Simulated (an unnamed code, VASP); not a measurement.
**One calculation of CdTe, two programs**

INCAR

```
ALGO = Normal ; EDIFF = 1E-6
ENCUT = 500 ; GGA = PS
GGA_COMPAT = False ; ISIF = 2
ISMEAR = 0 ; LASPH = True
LCHARG = False ; LREAL = False
LWAVE = False ; NBANDS = 16
NELM = 120 ; PREC = Accurate
SIGMA = 0.05
```

File KPOINTS:

```
k-points
0
Gamma
  8 8 8
```

Contents of POSCAR:

```
CdTe
1.0
    0.0000000000      3.2448076627      3.2448076627
    3.2448076627      0.0000000000      3.2448076627
    3.2448076627      3.2448076627      0.0000000000
Cd Te
1 1
Direct
   -0.0027120252      0.0027120252     -0.0027120252
    0.7523892602      0.7476107398      0.7523892602
```

Input for the unnamed code:

```yaml
crystal:
  lattice:
    - [0.0, 3.2448076627, 3.2448076627]
    - [3.2448076627, 0.0, 3.2448076627]
    - [3.2448076627, 3.2448076627, 0.0]
  atoms:
    - { symbol: Cd, position: [-0.0027120252, 0.0027120252, -0.0027120252] }
    - { symbol: Te, position: [0.7523892602, 0.7476107398, 0.7523892602] }
basis:
  ecutwfc: 420
kpoints:
  mp_grid: { grid: [8, 8, 8] }
hamiltonian:
  xc: pbesol
  pseudopotentials: { kind: paw, paw: { folder: soft_1 } }
scf:
  occupations: { method: gaussian, width: 0.05 }
output:
  forces: true
  stress: true
  eigenvalues: true
```

Change from the starting cell: mode 6 frozen in at -0.018 Å, equal normal strain along x, y and z +0.0000.

Alike in both runs: task single point; functional PBEsol; k mesh 8 × 8 × 8; occupations gaussian, width 0.05 eV; no spin polarisation.

|  | VASP | unnamed code |
| --- | --- | --- |
| version | VASP 6.6.1 | unnamed code |
| potentials or method | VASP PAW PBE potentials, release 64 (Cd, Te), cutoff 500 eV | scalar-relativistic, plane waves, PAW |
| valence electrons in the cell | 18 | 36 |

The unnamed code gave:

* gap on the k mesh at the Fermi level (eV): 0.62
* least direct gap on the mesh (eV): 0.62
* pressure (GPa): 0.0
* traceless stress, the component that is largest in VASP (GPa): 0.44
* rms of the force components (eV/Å): 0.084

Estimate VASP's values.

gap on the k mesh at the Fermi level (eV): 0.63; least direct gap on the mesh (eV): 0.63; pressure (GPa): 0.2; traceless stress, the component that is largest in VASP (GPa): 0.46; rms of the force components (eV/Å): 0.085.

VASP's potentials were made for PBE, not for PBEsol, and the unnamed code warns of the same on its side. Atom by atom the forces differ by 0.002 eV/Å (rms over components). VASP's potentials hold 18 valence electrons a cell and the unnamed code's 36, so a difference there can come from the potentials and not from the codes.

Spin-orbit coupling is off throughout.

Cost of the runs:

|  | unnamed code | VASP |
| --- | --- | --- |
| wall time | 4.3 s | not given |
| run on | 1 thread | 1 core |
| processor | AMD EPYC 9R45 (Zen 5) | Intel Xeon 6975P-C (Granite Rapids) |
| launch command | `dft run input.yaml --threads 1 --pin off --max-ram 2048MiB --backend cpu --events-out ev --progress --plain --runs-dir out` | `mpirun -np 1 vasp_std > vasp.out` |

Each time is that of a single run on a host shared with other jobs, which can slow it. A run may also have computed things that aren't shown. The unnamed code was a development build. These times show the scale of the cost.
